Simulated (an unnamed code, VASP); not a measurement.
## Ti4CdCu2Ge: VASP beside the unnamed code

File POSCAR:

```
Ti4CdCu2Ge
1.0
    0.0000000000      5.2693170000      0.0000000000
    5.2693170000      0.0000000000      0.0000000000
    2.6346580000      2.6346580000     -5.0662240000
Ge Cu Ti Cd
1 2 4 1
Direct
    0.5000000000      0.5000000000      0.0000000000
    0.2500000000      0.7500000000      0.5000000000
    0.7500000000      0.2500000000      0.5000000000
    0.4042000000      0.4042000000      0.7326000000
    0.5958000000      0.1368000000      0.2674000000
    0.8632000000      0.8632000000      0.7326000000
    0.1368000000      0.5958000000      0.2674000000
    0.0000000000      0.0000000000      0.0000000000
```

File INCAR.step1:

```
SYSTEM = Ti4CdCu2Ge
PREC = Accurate
ENCUT = 520
ISMEAR = 1
SIGMA = 0.0103
LREAL = .FALSE.
LASPH = .TRUE.
NELM = 100
NBANDS = 58
GGA = PE
ALGO = Normal
EDIFF = 1E-4
LWAVE = .TRUE.
LCHARG = .FALSE.
```

Contents of INCAR.step2:

```
SYSTEM = Ti4CdCu2Ge
PREC = Accurate
ENCUT = 520
EDIFF = 1E-6
ISMEAR = 1
SIGMA = 0.0103
LREAL = .FALSE.
LASPH = .TRUE.
NELM = 100
ALGO = Normal
ISIF = 2
LWAVE = .FALSE.
LCHARG = .FALSE.
METAGGA = R2SCAN
LMIXTAU = .TRUE.
NBANDS = 58
ISTART = 1
```

KPOINTS

```
Automatic mesh
0
G
  6 6 6
  0 0 0
```

Input for the unnamed code:

```yaml
crystal:
  lattice:
    - [0.0, 5.269317, 0.0]
    - [5.269317, 0.0, 0.0]
    - [2.634658, 2.634658, -5.066224]
  atoms:
    - { symbol: Ge, position: [0.5, 0.5, 0.0] }
    - { symbol: Cu, position: [0.25, 0.75, 0.5] }
    - { symbol: Cu, position: [0.75, 0.25, 0.5] }
    - { symbol: Ti, position: [0.4042, 0.4042, 0.7326] }
    - { symbol: Ti, position: [0.5958, 0.1368, 0.2674] }
    - { symbol: Ti, position: [0.8632, 0.8632, 0.7326] }
    - { symbol: Ti, position: [0.1368, 0.5958, 0.2674] }
    - { symbol: Cd, position: [0.0, 0.0, 0.0] }
  symmetry: { tolerance: 0.0003 }
kpoints:
  mp_grid: { grid: [6, 6, 6], shift: [0, 0, 0] }
  band_path:
    path:
      - [0.0, 0.0, 0.0]
      - [0.5, 0.5, 0.5]
      - [0.5, 0.5, 0.25]
      - [0.0, 0.5, 0.0]
      - [0.0, 0.0, 0.0]
      - [0.0, 0.0, -0.5]
      - [0.0, 0.36477721, -0.31761139]
      - [0.0, 0.63522279, 0.31761139]
      - [0.0, 0.0, 0.0]
      - [0.5, 0.5, 0.5]
      - [0.36477721, 0.63522279, 0.5]
    npoints: 6
magnetization:
  spin_polarized: false
scf:
  occupations: { method: methfessel_paxton, width: 0.0103 }
  lower_state_search: "off"
  max_iter: 200
hamiltonian:
  pseudopotentials: { kind: paw }
  xc: r2scan
basis:
  ecutwfc: 500
  fft_grid_basis: typed
output:
  forces: true
  stress: true
  eigenvalues: true
  bader: true
  populations: true
  elf: true
  write_potential: true
  volumetric_format: npy
  dos:
    e_range: [-12, 8]
    de: 0.05
    projected: { site_lists: { Cd: [Cd], Cu: [Cu], Ge: [Ge], Ti: [Ti] } }
checkpoint:
  read: saved_state
```

Alike in both runs: task single point; functional r2SCAN; k mesh 6 × 6 × 6; occupations methfessel-paxton of order 1, width 0.0103 eV; no spin polarisation.

```csv
,VASP,unnamed code
version,VASP 6.6.1,unnamed code
potentials or method,"VASP PAW PBE potentials, release 64 (Ge_d, Cu, Ti_sv, Cd)",PAW plane waves
plane-wave cutoff (eV),520,500
valence electrons in the cell,96,120
```

```tsv
	VASP	unnamed code	unnamed code less VASP
pressure (GPa)	32.1	31.4	-0.76
traceless stress, the component that is largest in VASP (GPa)	-3.03	-3.06	-0.031
rms of the force components (eV/Å)	0.663	0.667	+0.0037
```

VASP's potentials were made for PBE, not for r2SCAN. Atom by atom the forces differ by 0.010 eV/Å (rms over components). Both programs put the cell under a high pressure, so it lies far from rest at this level. The functional is the same, so the differences come from potentials, cutoffs and numerics. VASP's potentials hold 96 valence electrons a cell and the unnamed code's 120, so a difference there can come from the potentials and not from the codes.
